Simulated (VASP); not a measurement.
A run of VASP 6.6.1 is set up as follows.

Contents of INCAR:

```
SYSTEM = HfSi2B4
  PREC = Accurate
  ENCUT = 500
  EDIFF = 1E-6
  ISMEAR = 0
  SIGMA = 0.2
  LREAL = .False.
  LASPH = .True.
  NELM = 120
  ALGO = Normal
  ISIF = 2
  LWAVE = .False.
  LCHARG = .False.
  GGA = PE
  NBANDS = 24
  GGA_COMPAT = .False.
```

The input KPOINTS:

```
Automatic mesh
0
Gamma
  4 4 4
  0 0 0
```

POSCAR

```
HfSi2B4
1.0
    0.0000000000      4.3394657501      4.3394657501
    4.3394657501      0.0000000000      4.3394657501
    4.3394657501      4.3394657501      0.0000000000
Hf Si B
1 2 4
Direct
    0.2500000000      0.2500000000      0.2500000000
    0.7500000000      0.7500000000      0.7500000000
    0.5000000000      0.5000000000      0.5000000000
    0.6248505707      0.6248505707      0.6248505707
    0.6248505707      0.6248505707      0.1254482878
    0.6248505707      0.1254482878      0.6248505707
    0.1254482878      0.6248505707      0.6248505707
```

Potentials or basis: VASP PAW PBE potentials, release 64 (Hf_pv, Si, B).

Command:

```console
$ cat potpaw_PBE.64/Hf_pv/POTCAR potpaw_PBE.64/Si/POTCAR potpaw_PBE.64/B/POTCAR > POTCAR
$ mpirun -np 1 vasp_std > vasp.out
```

(1) What does it give for the pressure?

(2) Estimate the band gap on the k mesh.

Answers

(1) -0.1 GPa.

(2) zero (bands 15 and 16 overlap by 0.58 eV).

Caveat: spin-orbit coupling is left out, which moves the levels of the heavy elements.

Time and hardware: the PBE single point behind this (7 atoms in its input) took 1.8 min of wall time on one MPI rank of Intel Xeon (Emerald Rapids). The host was shared with other jobs, which can slow a run.
